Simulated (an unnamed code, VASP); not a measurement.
## SnO: VASP beside the unnamed code

```
Sn O
1.0
     3.93586    0.00000    0.00000
     0.00000    3.37693    0.00000
     0.00000    0.00000   22.82817
Sn O
4 4
Cartesian
  0.5069 0.8442 7.1641
  2.4748 2.5327 4.5000
  0.5069 -0.8442 13.8282
  2.4748 0.8442 11.1641
  1.6972 2.5327 6.4980
  -0.2707 0.8442 5.1661
  1.6972 0.8442 13.1621
  -0.2707 -0.8442 11.8301
```

Alike in both runs: task single point; functional PBE; dispersion D3(BJ); k mesh 7 × 8 × 1; occupations gaussian, width 0.05 eV; no spin polarisation.

|  | VASP | unnamed code |
| --- | --- | --- |
| version | VASP 6.6.1 | unnamed code |
| potentials or method | VASP PAW PBE potentials, release 64 (Sn_d, O) | scalar-relativistic, plane waves, PAW |
| plane-wave cutoff (eV) | 520 | 420 |
| valence electrons in the cell | 80 | 80 |

The unnamed code gave:

* gap on the k mesh at the Fermi level (eV): 2.12
* least direct gap on the mesh (eV): 2.12
* rms of the force components (eV/Å): 0.028

What did VASP give for the same quantities?

gap on the k mesh at the Fermi level (eV): 2.11; least direct gap on the mesh (eV): 2.11; rms of the force components (eV/Å): 0.056.

Run times:

- unnamed code: 39 s of wall time on 1 thread of an Arm Neoverse V1, started by `dft run input.yaml --threads 1 --pin off --max-ram 3072MiB --backend cpu --events-out ev --progress --plain --runs-dir out`.

Each time is that of a single run on a shared host, so it is rough. A time includes anything else that the run computed. The unnamed code was a development build.
